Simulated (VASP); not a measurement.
**Sb2Se5: single point with PBE**

The system is Sb2Se5.

```
CELL_PARAMETERS angstrom
6.24667 0.00000 0.67935
0.00000 4.50974 0.00000
-1.80321 0.00000 9.08635
ATOMIC_POSITIONS crystal
Sb 0.10653 0.00000 0.82499
Sb 0.89347 0.00000 0.17501
Se 0.17707 0.50000 0.69070
Se 0.82293 0.50000 0.30930
Se 0.72322 0.00000 0.90323
Se 0.27678 0.00000 0.09677
Se 0.00000 0.00000 0.50000
```

The cell was generated, and may not be a known phase.

| Property | Result |
| --- | --- |
| Program | VASP 6.6.1 |
| Task | single point |
| Functional | PBE |
| Potentials or basis | VASP PAW PBE potentials, release 64 (Sb, Se) |
| Cutoff | 500 eV |
| k mesh | 3 × 2 × 2 |
| Occupations | gaussian, width 0.15 eV |
| Spin | no spin polarisation |

```
Pressure               : 0.1 GPa
Largest force          : 0.087 eV/Å
Band gap on the k mesh : zero (bands 20 and 21 overlap by 1.15 eV)
```

Forces in eV/Å, atoms in the order of the input:
```
Sb   0.046  0.000 -0.007
Sb  -0.046  0.000  0.007
Se   0.028  0.000  0.001
Se  -0.028  0.000 -0.001
Se  -0.085  0.000  0.018
Se   0.085  0.000 -0.018
Se   0.000  0.000  0.000
```

Stress tensor (GPa, compression positive):
```
 0.45  0.00  0.10
 0.00  0.08  0.00
 0.10  0.00 -0.21
```

Levels at points of the mesh, in eV from the Fermi level:
```
           k point  band 18  band 19  band 20  band 21  band 22  band 23
(0.00, 0.00, 0.00)    -1.01    -0.82    -0.44    -0.26     1.18     2.41
(0.00, 0.50, 0.00)    -1.23    -0.62     0.38     1.05     1.50     2.34
(0.00, 0.00, 0.50)    -0.83    -0.69    -0.62    -0.36     1.14     1.44
(0.00, 0.50, 0.50)    -1.46    -0.91     0.75     0.76     1.36     1.99
```

It took 83 s on 1 thread of Intel Xeon 8481C, with other jobs on the host, peak memory 0.34 GiB.

Caveat: the k points lie up to 0.70 Å⁻¹ apart, too coarse for converged energies and pressures of a metal; spin-orbit coupling is left out, which moves the levels of the heavy elements.
